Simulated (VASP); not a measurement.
Input of a VASP 6.6.1 run:

Contents of INCAR:

```
SYSTEM = AlC
ALGO = Normal ; EDIFF = 1E-6
ENCUT = 600 ; GGA = PE
GGA_COMPAT = .FALSE. ; ISIF = 2
ISMEAR = 0 ; IVDW = 12
LASPH = .TRUE. ; LCHARG = .TRUE.
LELF = .TRUE. ; LREAL = .FALSE.
LVHAR = .TRUE. ; LWAVE = .FALSE.
NBANDS = 10 ; NELM = 120
PREC = Accurate ; SIGMA = 0.1
```

Contents of KPOINTS:

```
k-points
0
G
  20 20 20
  0 0 0
```

Contents of POSCAR:

```
AlC
1.0
    2.6961649214      0.0000000000      0.0000000000
    0.0000000000      2.6961649214      0.0000000000
    0.0000000000      0.0000000000      2.6961649214
Al C
1 1
Direct
    0.5000000000      0.5000000000      0.5000000000
    0.0000000000      0.0000000000      0.0000000000
```

Potentials or basis: VASP PAW PBE potentials, release 64 (Al, C).

Command:

```sh
$ cat potpaw_PBE.64/Al/POTCAR potpaw_PBE.64/C/POTCAR > POTCAR
$ mpirun -np 1 vasp_std > vasp.out
```

Question: Estimate the band gap on the k mesh.

Answer: Zero (an odd number of electrons rules out a gap without spin polarisation).

Question: Estimate the pressure.

Answer: -5.0 GPa.

Question: Estimate the dispersion energy per atom.

Answer: -0.291 eV.

Caveat: the cell stands under tension; an odd number of electrons without spin polarisation forces a metal; a magnetic or distorted state may lie lower.

Time and hardware: the PBE+D3(BJ) single point behind this (2 atoms in its input) took 31 s on one MPI rank of Intel Xeon 8481C. The host was shared with other jobs.
